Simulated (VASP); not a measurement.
# Mo (Im-3m) in VASP: notebook

Runs on Mo. Level: LDA. Tasks: single point, relaxation of cell and atoms.

Program: VASP 6.6.1. These are calculated values, not measurements. Logs are shortened: lines on timing, memory, paths and dates and some standing lists are left out, and cuts for length are marked.

**1. The cell of the first run**

The structure is cubic, space group Im-3m (No. 229). Conventional cell: a = 3.133 Å, b = 3.133 Å, c = 3.133 Å, α = 90.00°, β = 90.00°, γ = 90.00°. Mo (site symmetry m-3m) has 14 Mo at 2.71 to 3.13 Å within 3.6 Å.

**2. Single point, LDA**

Contents of INCAR:

```
PREC = Accurate
ENCUT = 500
EDIFF = 1E-6
ISMEAR = -1
SIGMA = 0.15
LREAL = False
LASPH = True
NELM = 120
ALGO = Normal
ISIF = 2
LWAVE = False
LCHARG = False
GGA = CA
NBANDS = 13
GGA_COMPAT = False
```

Contents of KPOINTS:

```
Automatic mesh
0
Gamma
  20 20 20
  0.5 0.5 0.5
```

Contents of POSCAR:

```
Mo
1.0
   -1.5662523826      1.5662523826      1.5662523826
    1.5662523826     -1.5662523826      1.5662523826
    1.5662523826      1.5662523826     -1.5662523826
Mo
1
Direct
    0.0000000000      0.0000000000      0.0000000000
```

Potentials or basis: VASP PAW LDA potentials, release 64 (Mo_sv).

On the command line:

```sh
cat potpaw_LDA.64/Mo_sv/POTCAR > POTCAR
mpirun -np 1 vasp_std > vasp.out
```

OUTCAR:

```text
PREC = Accurate
   ENCUT = 500
   EDIFF = 1E-6
   ISMEAR = -1
   LREAL = False
   LASPH = True
   NELM = 120
   ISIF = 2
   GGA = CA

 ion  position               nearest neighbor table
   1  0.000  0.000  0.000-

  LATTYP: Found a body centered cubic cell.
 ALAT       =     3.1325047652

  Lattice vectors:

 A1 = (  -1.5662523826,   1.5662523826,   1.5662523826)
 A2 = (   1.5662523826,  -1.5662523826,   1.5662523826)
 A3 = (   1.5662523826,   1.5662523826,  -1.5662523826)

Analysis of symmetry for initial positions (statically):
=====================================================================
 Subroutine PRICEL returns:
 Original cell was already a primitive cell.

 Routine SETGRP: Setting up the symmetry group for a
 body centered cubic supercell.

 Subroutine GETGRP returns: Found 48 space group operations
 (whereof 48 operations were pure point group operations)
 out of a pool of 48 trial point group operations.

The static configuration has the point symmetry O_h .

Analysis of symmetry for dynamics (positions and initial velocities):
=====================================================================
 Subroutine PRICEL returns:
 Original cell was already a primitive cell.

 Routine SETGRP: Setting up the symmetry group for a
 body centered cubic supercell.

 Subroutine GETGRP returns: Found 48 space group operations
 (whereof 48 operations were pure point group operations)
 out of a pool of 48 trial point group operations.

The dynamic configuration has the point symmetry O_h .

 Subroutine INISYM returns: Found 48 space group operations
 (whereof 48 operations are pure point group operations),
 and found     1 'primitive' translations

----------------------------------------------------------------------------------------

                                     Primitive cell

  volume of cell :      15.3690

  direct lattice vectors                    reciprocal lattice vectors
    -1.566252383  1.566252383  1.566252383     0.000000000  0.319233353  0.319233353
     1.566252383 -1.566252383  1.566252383     0.319233353  0.000000000  0.319233353
     1.566252383  1.566252383 -1.566252383     0.319233353  0.319233353  0.000000000

  length of vectors
     2.712828704  2.712828704  2.712828704     0.451464138  0.451464138  0.451464138

[... 82 lines left out ...]
   IBRION =     -1    ionic relax: 0-MD 1-quasi-New 2-CG
   NFREE  =      0    steps in history (QN), initial steepest desc. (CG)
   ISIF   =      2    stress and relaxation
   ISYM   =      2    0-nonsym 1-usesym 2-fastsym
   POTIM  = 0.5000    time-step for ionic-motion
   TEBEG  =    0.0;   TEEND  =   0.0 temperature during run
   PSTRESS=    0.0 pullay stress
   NELECT =      14.0000    total number of electrons
   NUPDOWN=      -1.0000    fix difference up-down
   EMIN   =  10.00;   EMAX   =-10.00  energy-range for DOS
   EFERMI =   0.00;   METHOD = LEGACY
   ISMEAR =    -1;   SIGMA  =   0.15  broadening in eV -4-tet -1-fermi 0-gaus
   EFERMI_NEDOS =   21; number of points for ismear=-14 and -15
   IALGO  =     38    algorithm
   IMIX   =      4    mixing-type and parameters
     AMIX     =   0.40;   BMIX     =  1.00
     AMIX_MAG =   1.60;   BMIX_MAG =  1.00
  volume/ion in A,a.u.               =      15.37       103.72
  Fermi-wavevector in a.u.,A,eV,Ry     =   1.586971  2.998941 34.265977  2.518478
  Thomas-Fermi vector in A             =   2.686201
   LORBIT       =      0    0 simple, 1 ext, 2 COOP (PROOUT), +10 PAW based schemes
   GGA     = CA    functional components
   LHFCALC =     F    Hartree Fock is set to
   AEXX    =    0.0000 exact exchange contribution
   IVDW    =     0    specifies the selected vdW correction
   LEPSILON=     F    determine dielectric tensor
   LRPA    =     F    only Hartree local field effects (RPA)
 non-spin polarized calculation
  energy-cutoff  :      500.00
  volume of cell :       15.37
 maximum number of plane-waves:       402
   NGX =  9   NGY =  9   NGZ =  9

 number of electron      13.9999998 magnetization

 Free energy of the ion-electron system (eV)
  ---------------------------------------------------
  ext. energy  EPLUGINS =         0.00000000
  ---------------------------------------------------
  free energy    TOTEN  =       -12.15010065 eV

  energy without entropy =      -12.09949570  energy(sigma->0) =      -12.12479818

 E-fermi :  12.7310     XC(G=0): -13.6978

 val. band max:       12.7006277563   @ k =  -0.1750   0.2750   0.0750
 cond. band min:      12.7344078871   @ k =  -0.3750   0.4250   0.2750
 fundamental gap:      0.0337801308
 Fermi energy:        12.7309672953

 k-point     1 :       0.0250    0.0250    0.0250
  band No.  band energies     occupation
      1     -48.1808      2.00000
      2     -21.6558      2.00000
      3     -21.5978      2.00000
      4     -21.5978      2.00000
      5       5.6295      2.00000
      6      11.2652      1.99989
      7      11.2652      1.99989
      8      11.5269      1.99935
      9      14.3322      0.00005
     10      14.3322      0.00005
     11      27.7040      0.00000
     12      27.9145      0.00000
     13      27.9145      0.00000
[... 354 lines left out ...]
  band No.  band energies     occupation
      1     -47.9464      2.00000
      2     -22.7869      2.00000
      3     -22.0180      2.00000
      4     -21.6868      2.00000
      5       8.1738      2.00000
      6       9.6321      2.00000
      7      11.3669      1.99978
      8      14.1003      0.00022
      9      15.0445      0.00000
     10      17.0848      0.00000
     11      26.2854      0.00000
     12      27.1095      0.00000
     13      30.9523      0.00000

 [... further k-points ...]

------------------------ aborting loop because EDIFF is reached ----------------------------------------

  FORCE on cell =-STRESS in cart. coord.  units (eV):
  Direction    XX          YY          ZZ          XY          YZ          ZX
  --------------------------------------------------------------------------------------
  -------------------------------------------------------------------------------------
  Total       -0.4176397     -0.4176397     -0.4176397      0.0000000      0.0000000      0.0000000
  in kB      -43.5378670    -43.5378670    -43.5378670      0.0000000      0.0000000      0.0000000
  external PRESSURE =     -43.5378670 kB  Pullay stress =       0.0000000 kB

 VOLUME and BASIS-vectors are now :
 -----------------------------------------------------------------------------
  energy-cutoff  :      500.00
  volume of cell :       15.37
      direct lattice vectors                 reciprocal lattice vectors
    -1.566252383  1.566252383  1.566252383     0.000000000  0.319233353  0.319233353
     1.566252383 -1.566252383  1.566252383     0.319233353  0.000000000  0.319233353
     1.566252383  1.566252383 -1.566252383     0.319233353  0.319233353  0.000000000

 POSITION                                       TOTAL-FORCE (eV/Angst)
 -----------------------------------------------------------------------------------
      0.00000      0.00000      0.00000         0.000000      0.000000     -0.000000
 -----------------------------------------------------------------------------------
    total drift:                                0.000000     -0.000000      0.000000

  FREE ENERGIE OF THE ION-ELECTRON SYSTEM (eV)
  ---------------------------------------------------
  free  energy   TOTEN  =       -12.1501006535 eV

  energy  without entropy=      -12.0994956968  energy(sigma->0) =      -12.12479818
```

OSZICAR:

```text
N       E                     dE             d eps       ncg     rms          rms(c)
DAV:   1     0.924490728495E+02    0.92449E+02   -0.77215E+03  6531   0.108E+03
DAV:   2    -0.117149316549E+02   -0.10416E+03   -0.10043E+03  7250   0.316E+02
DAV:   3    -0.128761323563E+02   -0.11612E+01   -0.11583E+01  7335   0.343E+01
DAV:   4    -0.128789930795E+02   -0.28607E-02   -0.28607E-02  7235   0.201E+00
DAV:   5    -0.128790125752E+02   -0.19496E-04   -0.19495E-04  7310   0.150E-01    0.162E+01
DAV:   6    -0.122484285024E+02    0.63058E+00   -0.74023E-01  6730   0.109E+01    0.410E+00
DAV:   7    -0.121568342188E+02    0.91594E-01   -0.13356E-01  7105   0.429E+00    0.946E-01
DAV:   8    -0.121501524394E+02    0.66818E-02   -0.47786E-03  6700   0.877E-01    0.208E-01
DAV:   9    -0.121500895471E+02    0.62892E-04   -0.14921E-04  7854   0.150E-01    0.709E-02
DAV:  10    -0.121501006205E+02   -0.11073E-04   -0.73788E-06  6760   0.306E-02    0.137E-03
DAV:  11    -0.121501006535E+02   -0.32926E-07   -0.51185E-08  3655   0.251E-03
   1 F= -.12150101E+02 E0= -.12124798E+02  d E =-.506050E-01
```

Run time: 15 s. Hardware: 1 thread of Intel Xeon 8481C, shared host; peak memory 0.15 GiB.

What came out:

```
Free energy            : -12.1501 eV
Pressure               : -4.4 GPa
Band gap on the k mesh : zero (bands 7 and 8 overlap by 5.31 eV)
```

Caveat: the cell stands under tension.

**3. Relaxation of cell and atoms, LDA, target pressure 35 GPa, at which the enthalpy is minimised**

This run uses another cell than the first one, of 14.26 Å³/atom.

Contents of INCAR:

```
  PREC = Accurate
  ENCUT = 500
  EDIFF = 1E-7
  ISMEAR = -1
  SIGMA = 0.15
  LREAL = F
  LASPH = T
  NELM = 120
  ALGO = Normal
  ISIF = 3
  LWAVE = F
  LCHARG = F
  IBRION = 2
  NSW = 80
  EDIFFG = -0.001
  PSTRESS = 350.0
  GGA_COMPAT = F
  NELMIN = 4
```

Contents of KPOINTS:

```
Automatic mesh
0
Gamma
  20 20 20
```

Contents of POSCAR:

```
Mo
1.0
   -1.5275984493      1.5275984493      1.5275984493
    1.5275984493     -1.5275984493      1.5275984493
    1.5275984493      1.5275984493     -1.5275984493
Mo
1
Direct
    0.0000000000      0.0000000000      0.0000000000
```

Potentials or basis: VASP PAW LDA potentials, release 64 (Mo_sv).

On the command line:

```sh
cat potpaw_LDA.64/Mo_sv/POTCAR > POTCAR
mpirun -np 1 vasp_std > vasp.out
```

Run time: 1.8 min. Hardware: 1 thread of Intel Xeon 8481C, shared host; peak memory 0.16 GiB.

The run converged. Its results:

| Property | Result |
| --- | --- |
| Free energy | -12.0119 eV |
| Relaxed volume | 13.71 Å³/atom |
| Relaxed cell | a = 2.612 Å, b = 2.612 Å, c = 2.612 Å, α = 109.47°, β = 109.47°, γ = 109.47° |
| Space group after relaxing (to 0.1 Å) | Im-3m (No. 229) |
| Energy change on relaxing (the run minimises the enthalpy) | +92.2 meV/atom |
| Ionic steps | 7 |
| Pressure after relaxing | 35.0 GPa |
| Band gap on the k mesh | zero (bands 7 and 8 overlap by 6.47 eV) |

Step by step:
```csv
step,energy change (eV),largest force (eV/Å),pressure (GPa),volume (Å³)
1,0.0000,0.0000,19.46,14.26
2,1.1227,0.0000,132.72,11.59
3,0.0831,0.0000,33.69,13.75
4,0.0908,0.0000,34.78,13.72
5,0.0931,0.0000,35.12,13.71
6,0.0894,0.0000,34.60,13.72
7,0.0922,0.0000,35.00,13.71
```

Final structure:
```
CELL_PARAMETERS angstrom
-1.50779 1.50779 1.50779
1.50779 -1.50779 1.50779
1.50779 1.50779 -1.50779
ATOMIC_POSITIONS crystal
Mo 0.00000 0.00000 0.00000
```

Levels at points of the mesh, in eV from the Fermi level:
```
           k point  band 5  band 6  band 7  band 8  band 9  band 10
(0.00, 0.00, 0.00)   -7.62   -1.69   -1.69   -1.69    1.84     1.84
(0.50, 0.00, 0.00)   -6.20   -4.12    1.97    2.26    2.71     5.75
(0.50, 0.50, 0.50)   -6.59   -6.59    4.79    4.79    4.79    10.13
```

Caveat: the cell is relaxed towards a set pressure, so the run minimises the enthalpy, not the energy.

The gap in the log of VASP goes by the Fermi energy; the results here count the filled bands.